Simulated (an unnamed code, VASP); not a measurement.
## One calculation of CeFeSnH, two programs

```
CELL_PARAMETERS angstrom
7.22129 0.00000 0.00000
0.00000 8.42649 0.00000
0.00000 0.00000 4.38784
ATOMIC_POSITIONS crystal
Fe 0.78680 0.89990 0.23300
Fe 0.21320 0.10010 0.73300
Fe 0.71320 0.39990 0.73300
Fe 0.28680 0.60010 0.23300
H 0.43250 0.07570 0.76800
H 0.56750 0.92430 0.26800
H 0.06750 0.57570 0.26800
H 0.93250 0.42430 0.76800
Sn 0.67290 0.57530 0.25900
Sn 0.32710 0.42470 0.75900
Sn 0.82710 0.07530 0.75900
Sn 0.17290 0.92470 0.25900
Ce 0.01000 0.30630 0.21100
Ce 0.99000 0.69370 0.71100
Ce 0.49000 0.80630 0.71100
Ce 0.51000 0.19370 0.21100
```

Alike in both runs: task single point; functional r2SCAN; k mesh 3 × 3 × 4; occupations fermi-dirac, width 0.0241 eV; no spin polarisation.

```csv
,VASP,unnamed code
version,VASP 6.6.1,unnamed code
potentials or method,"VASP PAW PBE potentials, release 64 (Fe, H, Sn_d, Ce)",PAW plane waves
plane-wave cutoff (eV),520,500
valence electrons in the cell,140,172
```

The unnamed code gave:

| Property | Result |
| --- | --- |
| pressure (GPa) | -3.5 |
| traceless stress, the component that is largest in VASP (GPa) | 1.20 |
| rms of the force components (eV/Å) | 0.556 |

Question: What did VASP give for the same quantities?

Answer: Pressure (GPa): -3.5; traceless stress, the component that is largest in VASP (GPa): 1.23; rms of the force components (eV/Å): 0.556.

VASP's potentials were made for PBE, not for r2SCAN. Atom by atom the forces differ by 0.011 eV/Å (rms over components). VASP's potentials hold 140 valence electrons a cell and the unnamed code's 172, so a difference there can come from the potentials and not from the codes.

Neither program's run includes spin-orbit coupling.
